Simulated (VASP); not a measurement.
Input of a VASP 6.6.1 run:

File POSCAR:

```
Ti4HC5
1.0
    3.0603581490      0.0000000000      0.0000000000
   -1.5301790745      2.6503479017      0.0000000000
    0.0000000000      0.0000000000     28.8457018777
C Ti H
5 4 1
Selective dynamics
Direct
    0.3333333333      0.6666666667      0.2946712836  F F F
    0.0000000000      0.0000000000      0.3812967357  F F F
    0.6666666667      0.3333333333      0.4679426493  T T T
    0.3333333333      0.6666666667      0.5571686348  T T T
    0.6666666667      0.3333333333      0.6746626748  T T T
    0.6666666667      0.3333333333      0.3379840097  F F F
    0.3333333333      0.6666666667      0.4246094617  F F F
    0.0000000000      0.0000000000      0.5093820163  T T T
    0.6666666667      0.3333333333      0.5928480596  T T T
    0.6666666667      0.3333333333      0.7127966057  T T T
```

The input INCAR.step1:

```
PREC = Accurate
ENCUT = 520
ISMEAR = 0
SIGMA = 0.1
LREAL = F
LASPH = T
NELM = 100
LDIPOL = T
IDIPOL = 3
DIPOL = 0.5 0.5 0.495
GGA = PE
ALGO = Normal
EDIFF = 1E-4
LWAVE = T
LCHARG = F
KPAR = 4
```

File INCAR.step2:

```
PREC = Accurate
ENCUT = 520
EDIFF = 1E-6
ISMEAR = 0
SIGMA = 0.1
LREAL = F
LASPH = T
NELM = 100
ALGO = Normal
ISIF = 2
LWAVE = F
LCHARG = F
LDIPOL = T
IDIPOL = 3
DIPOL = 0.5 0.5 0.495
METAGGA = R2SCAN
LMIXTAU = T
IBRION = 2
NSW = 90
EDIFFG = -0.03
ISTART = 1
KPAR = 4
```

Contents of KPOINTS:

```
regular mesh
0
Gamma
  12 12 1
```

Potentials or basis: VASP PAW PBE potentials, release 64 (C, Ti_sv, H).

Launch:

```bash
$ cat potpaw_PBE.64/C/POTCAR potpaw_PBE.64/Ti_sv/POTCAR potpaw_PBE.64/H/POTCAR > POTCAR
$ cp INCAR.step1 INCAR
$ mpirun -np 4 vasp_std > vasp.out
$ cp INCAR.step2 INCAR
$ mpirun -np 4 vasp_std > vasp.out
```

(1) Estimate the band gap on the k mesh.

(2) What does it give for the energy gained by relaxing?

## Answers

(1) zero (an odd number of electrons rules out a gap without spin polarisation).

(2) 91.0 meV/atom.

Caveat: an odd number of electrons without spin polarisation forces a metal; a magnetic or distorted state may lie lower.

Time and hardware: the r2SCAN relaxation behind this (10 atoms in its input) took 66 min on 4 MPI ranks of Intel Xeon 6975P-C (Granite Rapids). The host was shared, so the time is rough.
